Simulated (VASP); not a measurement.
# Ta8O21 (a cell with a defect) in VASP: further runs

Ta8O21 (a cell with a defect) is run at these levels: PBEsol, LDA; tasks: single point.

All numbers are computed with VASP 6.6.1; they aren't measurements. Logs are shortened: lines on timing, memory, paths and dates and some standing lists are left out, and cuts for length are marked.

## 1. The cell of the first run

The cell holds a defect, 29 atoms: a = 12.505 Å, b = 6.727 Å, c = 13.272 Å, α = 68.64°, β = 30.07°, γ = 81.29°.

## 2. Single point, PBEsol, collinear spin

INCAR reads:

```
SYSTEM = Ta8O21
PREC = Accurate
ENCUT = 520
EDIFF = 1E-6
ISMEAR = 0
SIGMA = 0.01
LREAL = .False.
LASPH = .True.
NELM = 200
ALGO = Normal
ISIF = 2
LWAVE = .False.
LCHARG = .False.
ISPIN = 2
MAGMOM = 0 0 0 0 0 0 0 0 0 0 0 0 0 0 0 0 0 0 0 0 0.01 0 0.01 0 0.48 0 0 0 0.48
LORBIT = 11
NUPDOWN = 1.0
LMAXMIX = 4
GGA = PS
NBANDS = 131
NELECT = 215.0
GGA_COMPAT = .False.
```

KPOINTS reads:

```
Automatic mesh
0
Gamma
  1 1 1
  0.25 0.25 0.25
```

POSCAR reads:

```
Ta8O21
1.0
    0.0000000000     11.9846651800      3.5696847700
    5.7020527300      0.0000000000      3.5696847700
    5.7020527300     11.9846651800      0.0000000000
Ta O
8 21
Direct
    0.1155947220      0.3810946081      0.7519795725
    0.6022313641      0.8939251409      0.2543826577
    0.3811773104      0.1171077290      0.7518886398
    0.8938746012      0.6036166673      0.2502032405
    0.2432681201      0.2536486953      0.4005156391
    0.7507303598      0.7465374233      0.8946629418
    0.2530621682      0.2440885120      0.1037642210
    0.7458950866      0.7515586875      0.6093774151
    0.3139293896      0.6822729127      0.5693734154
    0.8144263121      0.1830120073      0.0679636031
    0.1823813213      0.8157265081      0.9355634133
    0.6821876914      0.3147023068      0.4355650720
    0.4318827601      0.5699214222      0.1828707469
    0.9266371436      0.0652425452      0.6889631772
    0.0650132873      0.9276171529      0.3200997772
    0.5694208482      0.4331141117      0.8164280391
    0.4164788463      0.0810865875      0.3201768138
    0.9222543362      0.5769648483      0.8166218816
    0.0795014115      0.4163408648      0.1845113105
    0.5744342892      0.9212071778      0.6873614941
    0.1650099708      0.3319304274      0.5860129674
    0.6840057620      0.8118507501      0.0821887221
    0.3333776518      0.1679846295      0.9162398512
    0.8108512079      0.6843868398      0.4236794344
    0.3053252368      0.1923994420      0.6522821378
    0.7482524625      0.7489983778      0.2520974259
    0.2472648719      0.2479181821      0.2530913588
    0.7493830571      0.7500911956      0.7509651539
    0.1905535822      0.3049033840      0.8524983290
```

Potentials or basis: VASP PAW PBE potentials, release 64 (Ta_pv, O).

On the command line:

```sh
$ cat potpaw_PBE.64/Ta_pv/POTCAR potpaw_PBE.64/O/POTCAR > POTCAR
$ mpirun -np 1 vasp_std > vasp.out
```

OUTCAR:

```text
SYSTEM = Ta8O21
   PREC = Accurate
   ENCUT = 520
   EDIFF = 1E-6
   ISMEAR = 0
   LREAL = .False.
   LASPH = .True.
   NELM = 200
   ISIF = 2
   ISPIN = 2
   LORBIT = 11
   NUPDOWN = 1.0
   GGA = PS
   NELECT = 215.0

 ion  position               nearest neighbor table
   1  0.116  0.381  0.752-  21 1.86  10 1.91   9 1.92  25 1.97  29 2.11  18 2.14   3 3.52   2 3.57
                             2 3.58
   2  0.602  0.894  0.254-  22 1.81   9 1.91  10 1.91  26 1.92  17 2.04   1 3.57   1 3.58
   3  0.381  0.117  0.752-  23 1.86  12 1.91  11 1.92  29 1.97  25 2.11  20 2.14   1 3.52   4 3.57
                             4 3.58
   4  0.894  0.604  0.250-  24 1.81  11 1.91  12 1.91  26 1.92  19 2.04   3 3.57   3 3.58
   5  0.243  0.254  0.401-  17 1.82  13 1.92  14 1.92  27 1.93  21 1.98   6 3.57   6 3.57
   6  0.751  0.747  0.895-  18 1.80  14 1.91  28 1.91  13 1.92  22 2.04   5 3.57   5 3.57
   7  0.253  0.244  0.104-  19 1.82  15 1.92  16 1.92  27 1.93  23 1.98   8 3.57   8 3.57
   8  0.746  0.752  0.609-  20 1.80  16 1.91  28 1.91  15 1.92  24 2.04   7 3.57   7 3.57
   9  0.314  0.682  0.569-   2 1.91   1 1.92
  10  0.814  0.183  0.068-   2 1.91   1 1.91
  11  0.182  0.816  0.936-   4 1.91   3 1.92
  12  0.682  0.315  0.436-   4 1.91   3 1.91
  13  0.432  0.570  0.183-   6 1.92   5 1.92
  14  0.927  0.065  0.689-   6 1.91   5 1.92
[... 13 lines left out ...]
  28  0.749  0.750  0.751-   6 1.91   8 1.91
  29  0.191  0.305  0.852-   3 1.97   1 2.11

  LATTYP: Found a face centered orthorhombic cell.
 ALAT       =     7.1393695400
 B/A-ratio  =     1.5973546958
 C/A-ratio  =     3.3573455227

  Lattice vectors:

 A1 = (   5.7020527300,  11.9846651800,   0.0000000000)
 A2 = (   0.0000000000,  11.9846651800,   3.5696847700)
 A3 = (   5.7020527300,   0.0000000000,   3.5696847700)

Analysis of symmetry for initial positions (statically):
=====================================================================
 Subroutine PRICEL returns:
 Original cell was already a primitive cell.

 Routine SETGRP: Setting up the symmetry group for a
 face centered orthorhombic supercell.

 Subroutine GETGRP returns: Found  1 space group operations
 (whereof  1 operations were pure point group operations)
 out of a pool of  8 trial point group operations.

The static configuration has the point symmetry C_1 .

Analysis of symmetry for dynamics (positions and initial velocities):
=====================================================================
 Subroutine PRICEL returns:
 Original cell was already a primitive cell.

 Routine SETGRP: Setting up the symmetry group for a
 face centered orthorhombic supercell.

 Subroutine GETGRP returns: Found  1 space group operations
 (whereof  1 operations were pure point group operations)
 out of a pool of  8 trial point group operations.

The dynamic configuration has the point symmetry C_1 .

Analysis of structural, dynamic, and magnetic symmetry:
=====================================================================
 Subroutine PRICEL returns:
 Original cell was already a primitive cell.

 Routine SETGRP: Setting up the symmetry group for a
 face centered orthorhombic supercell.

 Subroutine GETGRP returns: Found  1 space group operations
 (whereof  1 operations were pure point group operations)
 out of a pool of  8 trial point group operations.

The overall configuration has the point symmetry C_1 .

 Subroutine INISYM returns: Found  1 space group operations
 (whereof  1 operations are pure point group operations),
 and found     1 'primitive' translations

----------------------------------------------------------------------------------------

                                     Primitive cell

  volume of cell :     487.8845

  direct lattice vectors                    reciprocal lattice vectors
     0.000000000 11.984665180  3.569684770    -0.087687719  0.041719981  0.140068390
     5.702052730  0.000000000  3.569684770     0.087687719 -0.041719981  0.140068390
     5.702052730 11.984665180  0.000000000     0.087687719  0.041719981 -0.140068390

  length of vectors
    12.504992956  6.727262050 13.271985715     0.170437223  0.170437223  0.170437223

  position of ions in fractional coordinates (direct lattice)
     0.115594722  0.381094608  0.751979572
     0.602231364  0.893925141  0.254382658
     0.381177310  0.117107729  0.751888640
     0.893874601  0.603616667  0.250203240
     0.243268120  0.253648695  0.400515639
     0.750730360  0.746537423  0.894662942
[... 21 lines left out ...]
     0.749383057  0.750091196  0.750965154
     0.190553582  0.304903384  0.852498329

  ion indices of the primitive-cell ions
   primitive index   ion index
[... 53 lines left out ...]

 Found      4 irreducible k-points:

 Following reciprocal coordinates:
            Coordinates               Weight
  0.250000  0.250000  0.250000      2.000000
  0.000000 -0.000000 -0.250000      2.000000
 -0.250000  0.000000  0.000000      2.000000
  0.000000 -0.250000 -0.000000      2.000000
   k-points           NKPTS =      4   k-points in BZ     NKDIM =      4   number of bands    NBANDS=    131
   number of dos      NEDOS =    301   number of ions     NIONS =     29
   total plane-waves  NPLWV = 480000
   dimension x,y,z NGX =    96 NGY =   50 NGZ =  100
   dimension x,y,z NGXF=   192 NGYF=  100 NGZF=  200
   ions per type =               8  21
   NGX,Y,Z   is equivalent  to a cutoff of  12.76, 12.36, 12.53 a.u.
   NGXF,Y,Z  is equivalent  to a cutoff of  25.53, 24.71, 25.05 a.u.
 SYSTEM =  Ta8O21
   PREC   = accura    normal or accurate (medium, high low for compatibility)
   ISTART =      0    job   : 0-new  1-cont  2-samecut
   ICHARG =      2    charge: 1-file 2-atom 10-const
   ISPIN  =      2    spin polarized calculation?
   LNONCOLLINEAR =      F non collinear calculations
   LSORBIT =      F    spin-orbit coupling
   LASPH  =      T    aspherical Exc in radial PAW
   ENCUT  =  520.0 eV  38.22 Ry    6.18 a.u.  23.25 12.51 24.68*2*pi/ulx,y,z
   NELM   =    200;   NELMIN=  2; NELMDL= -5     # of ELM steps
   EDIFF  = 0.1E-05   stopping-criterion for ELM
   LREAL  =      F    real-space projection
   EDIFFG = 0.1E-04   stopping-criterion for IOM
   NSW    =      0    number of steps for IOM
   IBRION =     -1    ionic relax: 0-MD 1-quasi-New 2-CG
   NFREE  =      0    steps in history (QN), initial steepest desc. (CG)
   ISIF   =      2    stress and relaxation
   ISYM   =      2    0-nonsym 1-usesym 2-fastsym
   POTIM  = 0.5000    time-step for ionic-motion
   TEBEG  =    0.0;   TEEND  =   0.0 temperature during run
   PSTRESS=    0.0 pullay stress
   NELECT =     215.0000    total number of electrons
   NUPDOWN=       1.0000    fix difference up-down
   EMIN   =  10.00;   EMAX   =-10.00  energy-range for DOS
   EFERMI =   0.00;   METHOD = LEGACY
   ISMEAR =     0;   SIGMA  =   0.01  broadening in eV -4-tet -1-fermi 0-gaus
   EFERMI_NEDOS =   21; number of points for ismear=-14 and -15
   IALGO  =     38    algorithm
   IMIX   =      4    mixing-type and parameters
     AMIX     =   0.40;   BMIX     =  1.00
     AMIX_MAG =   1.60;   BMIX_MAG =  1.00
  volume/ion in A,a.u.               =      16.82       113.53
  Fermi-wavevector in a.u.,A,eV,Ry     =   1.245801  2.354222 21.116514  1.552020
  Thomas-Fermi vector in A             =   2.380007
   LORBIT       =     11    0 simple, 1 ext, 2 COOP (PROOUT), +10 PAW based schemes
   GGA     = PS    functional components
   LHFCALC =     F    Hartree Fock is set to
   AEXX    =    0.0000 exact exchange contribution
   IVDW    =     0    specifies the selected vdW correction
   LEPSILON=     F    determine dielectric tensor
   LRPA    =     F    only Hartree local field effects (RPA)
 spin polarized calculation
 Gauss-broadening in eV      SIGMA  =   0.01
  energy-cutoff  :      520.00
  volume of cell :      487.88
 maximum number of plane-waves:     13140
 NGX is ok and might be reduce to    96

 number of electron     214.9999988 magnetization       1.0000015

 Free energy of the ion-electron system (eV)
  ---------------------------------------------------
  ext. energy  EPLUGINS =         0.00000000
  ---------------------------------------------------
  free energy    TOTEN  =      -285.28528006 eV

  energy without entropy =     -285.28528006  energy(sigma->0) =     -285.28528006

 E-fermi :  -0.5113     XC(G=0):  -8.8798

 val. band max:       -0.6056226625   @ k =   0.0000  -0.0000  -0.2500
 cond. band min:       0.7019368264   @ k =   0.2500   0.2500   0.2500
 fundamental gap:      1.3075594889
 Fermi energy:        -0.5113226503

 spin component 1

 k-point     1 :       0.2500    0.2500    0.2500
  band No.  band energies     occupation
      1     -34.8464      1.00000
      2     -34.8443      1.00000
      3     -34.7603      1.00000
      4     -34.7554      1.00000
      5     -34.7389      1.00000
      6     -34.7347      1.00000
[... 477 lines left out ...]
    118       4.0798      0.00000
    119       4.2627      0.00000
 Fermi energy:        -0.5113226503

 spin component 2

 k-point     1 :       0.2500    0.2500    0.2500
  band No.  band energies     occupation
      1     -34.8467      1.00000
      2     -34.8446      1.00000
      3     -34.7600      1.00000
      4     -34.7550      1.00000
      5     -34.7414      1.00000
      6     -34.7371      1.00000
[... 477 lines left out ...]
    118       4.0826      0.00000
    119       4.3082      0.00000
 [bands above 119 left out]

------------------------ aborting loop because EDIFF is reached ----------------------------------------

  FORCE on cell =-STRESS in cart. coord.  units (eV):
  Direction    XX          YY          ZZ          XY          YZ          ZX
  --------------------------------------------------------------------------------------
  -------------------------------------------------------------------------------------
  Total        8.8017465      8.5471519     16.9725994      2.5578647      0.1392895      0.0350848
  in kB       28.9042989     28.0682288     55.7367893      8.3998428      0.4574165      0.1152160
  external PRESSURE =      37.5697723 kB  Pullay stress =       0.0000000 kB

 VOLUME and BASIS-vectors are now :
 -----------------------------------------------------------------------------
  energy-cutoff  :      520.00
  volume of cell :      487.88
      direct lattice vectors                 reciprocal lattice vectors
     0.000000000 11.984665180  3.569684770    -0.087687719  0.041719981  0.140068390
     5.702052730  0.000000000  3.569684770     0.087687719 -0.041719981  0.140068390
     5.702052730 11.984665180  0.000000000     0.087687719  0.041719981 -0.140068390

 POSITION                                       TOTAL-FORCE (eV/Angst)
 -----------------------------------------------------------------------------------
      6.46085     10.39759      1.77302         0.114514      0.004062      0.031314
      6.54771     10.26623      5.34081         0.136687      0.032004      0.017537
      4.95506     13.57942      1.77872        -0.108686     -0.006257     -0.031172
      4.86853     13.71139      5.34557        -0.131876     -0.036228     -0.017594
      3.73008      7.71553      1.77384         0.110976     -0.029205     -0.008574
      9.35821     19.71949      5.34477         0.147202     -0.048762      0.004702
[... 21 lines left out ...]
      8.55910     17.98117      5.35265        -0.003120     -0.006374      0.000054
      6.59957     12.50063      1.76863         0.096087     -0.003072      0.000776
 -----------------------------------------------------------------------------------
    total drift:                               -0.000542      0.001781     -0.000953

  FREE ENERGIE OF THE ION-ELECTRON SYSTEM (eV)
  ---------------------------------------------------
  free  energy   TOTEN  =      -285.2852800633 eV

  energy  without entropy=     -285.2852800633  energy(sigma->0) =     -285.28528006

 total charge

# of ion       s       p       d       tot
------------------------------------------
    1        0.360   6.344   2.234   8.939
    2        0.375   6.355   2.314   9.044
    3        0.360   6.344   2.234   8.939
    4        0.375   6.355   2.314   9.044
    5        0.375   6.356   2.301   9.031
    6        0.375   6.353   2.331   9.058
[... 21 lines left out ...]
   28        1.564   3.527   0.000   5.091
   29        1.584   3.371   0.000   4.955
--------------------------------------------------
tot         35.900 124.358  18.359 178.617

 magnetization (x)

# of ion       s       p       d       tot
------------------------------------------
    1       -0.002  -0.000  -0.005  -0.008
    2       -0.000   0.000  -0.001  -0.001
    3       -0.002  -0.000  -0.005  -0.008
    4       -0.000   0.000  -0.001  -0.001
    5        0.000   0.000   0.000   0.001
    6       -0.000   0.000  -0.000  -0.000
[... 21 lines left out ...]
   28        0.000   0.001   0.000   0.001
   29        0.005   0.410   0.000   0.416
--------------------------------------------------
tot          0.007   0.836  -0.011   0.832
```

It took 37 min on 1 thread of Oxide Virtual Turin-like, shared host; peak memory 1.4 GiB.

What came out:

```
Free energy                                           : -285.2853 eV
Largest force                                         : 0.233 eV/Å
Net moment                                            : 1.00 μB per cell
Site moments                                          : Ta -0.01, -0.00, +0.00 (each value once); O +0.00, -0.00, +0.01, +0.42 (each value once) μB
Valence electrons inside the program's atomic spheres : Ta 8.94, 9.04, 9.03, 9.06 (each value once); O 5.09, 5.08, 5.06, 4.96 (each value once)
```

Forces in eV/Å, atoms in the order of the input:
```
Ta   0.115  0.004  0.031
Ta   0.137  0.032  0.018
Ta  -0.109 -0.006 -0.031
Ta  -0.132 -0.036 -0.018
Ta   0.111 -0.029 -0.009
Ta   0.147 -0.049  0.005
Ta  -0.101  0.042  0.008
Ta  -0.143  0.056 -0.004
O    0.069  0.016 -0.021
O    0.078  0.041  0.002
O   -0.069 -0.019  0.018
O   -0.079 -0.040 -0.001
O    0.075 -0.024  0.009
O    0.070 -0.054  0.010
O   -0.074  0.025 -0.009
O   -0.070  0.055 -0.009
O   -0.126  0.097 -0.017
O   -0.184  0.142 -0.019
O    0.123 -0.094  0.015
O    0.183 -0.141  0.023
O   -0.061 -0.086  0.021
O   -0.161 -0.103 -0.020
O    0.056  0.081 -0.021
O    0.156  0.098  0.018
O   -0.099  0.008 -0.003
O   -0.002  0.005  0.002
O   -0.005 -0.011  0.000
O   -0.003 -0.006  0.000
O    0.096 -0.003  0.001
```

Caveat: the k points lie up to 0.54 Å⁻¹ apart; the cell carries a net charge on a neutralising background, which shifts energy and pressure; the cell is charged against a uniform background, so pressure and absolute levels hang on convention; the PAW data sets were made with another functional, which shifts forces and pressure a little; spin-orbit coupling is left out, which moves the levels of the heavy elements; the total moment is fixed, so each spin has its own Fermi level and the state may be an excited one.

(Continued in part 2 of 2.)
